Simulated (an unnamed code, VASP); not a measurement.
# PbS2: VASP beside the unnamed code

The input POSCAR:

```
PbS2
1.0
    6.2547001778      0.0000000000      0.0000000000
    0.0000000000      6.2547001778      0.0000000000
    0.0000000000      0.0000000000      3.8488323667
Pb S
2 4
Direct
    0.0000000000      0.0000000000      0.0000000000
    0.5000000000      0.5000000000      0.5000000000
    0.3067779322      0.3067779322      0.0000000000
    0.1932220678      0.8067779322      0.5000000000
    0.8067779322      0.1932220678      0.5000000000
    0.6932220678      0.6932220678      0.0000000000
```

File INCAR.step1:

```
SYSTEM = PbS2
PREC = Accurate
ENCUT = 520
ISMEAR = -1
SIGMA = 0.02
LREAL = .False.
LASPH = .True.
NELM = 100
NBANDS = 35
GGA = PE
ALGO = Normal
EDIFF = 1E-4
LWAVE = .True.
LCHARG = .False.
```

File INCAR.step2:

```
SYSTEM = PbS2
PREC = Accurate
ENCUT = 520
EDIFF = 1E-7
ISMEAR = -1
SIGMA = 0.02
LREAL = .False.
LASPH = .True.
NELM = 100
ALGO = Normal
ISIF = 2
LWAVE = .False.
LCHARG = .False.
METAGGA = R2SCAN
LMIXTAU = .True.
NBANDS = 35
ISTART = 1
```

KPOINTS

```
regular mesh
0
Gamma
  4 4 6
  0 0 0
```

Input for the unnamed code:

```yaml
crystal:
  lattice:
    - [6.2547001778, 0.0, 0.0]
    - [0.0, 6.2547001778, 0.0]
    - [0.0, 0.0, 3.8488323667]
  atoms:
    - { symbol: Pb, position: [0.0, 0.0, 0.0] }
    - { symbol: Pb, position: [0.5, 0.5, 0.5] }
    - { symbol: S, position: [0.3067779322, 0.3067779322, 0.0] }
    - { symbol: S, position: [0.1932220678, 0.8067779322, 0.5] }
    - { symbol: S, position: [0.8067779322, 0.1932220678, 0.5] }
    - { symbol: S, position: [0.6932220678, 0.6932220678, 0.0] }
kpoints:
  mp_grid: { grid: [4, 4, 6] }
hamiltonian:
  xc: r2scan
scf:
  occupations: { method: fermi_dirac, width: 0.02 }
  n_extra_bands: 5
output:
  forces: true
  stress: true
  eigenvalues: true
```

Alike in both runs: task single point; functional r2SCAN; k mesh 4 × 4 × 6; occupations fermi-dirac, width 0.02 eV; no spin polarisation.

```csv
,VASP,unnamed code
version,VASP 6.6.1,unnamed code
potentials or method,"VASP PAW PBE potentials, release 64 (Pb_d, S)","plane waves, PAW"
plane-wave cutoff (eV),520,500
valence electrons in the cell,52,52
```

The unnamed code gave:

```
pressure (GPa)                                                : 4.1
traceless stress, the component that is largest in VASP (GPa) : 0.77
rms of the force components (eV/Å)                            : 0.104
```

Task: What did VASP give for the same quantities?

Result: Pressure (GPa): 4.1; traceless stress, the component that is largest in VASP (GPa): 0.74; rms of the force components (eV/Å): 0.102.

VASP's potentials were made for PBE, not for r2SCAN. Atom by atom the forces differ by 0.003 eV/Å (rms over components).

Neither program's run includes spin-orbit coupling.

Cost of the runs:

|  | VASP | unnamed code |
| --- | --- | --- |
| wall time | not given | 8.4 s |
| run on | 1 core | 2 threads |
| processor | Intel Xeon 8259CL | Arm Neoverse V2 |
| launch command | `mpirun -np 1 vasp_std > vasp.out` | `dft run input.yaml --threads 2 --pin off --max-ram 3686MiB --backend cpu --events-out ev --progress --plain --runs-dir out` |

Each time is that of a single run on a host shared with other jobs, which can slow it. A time includes anything else that the run computed. The unnamed code was a development build.
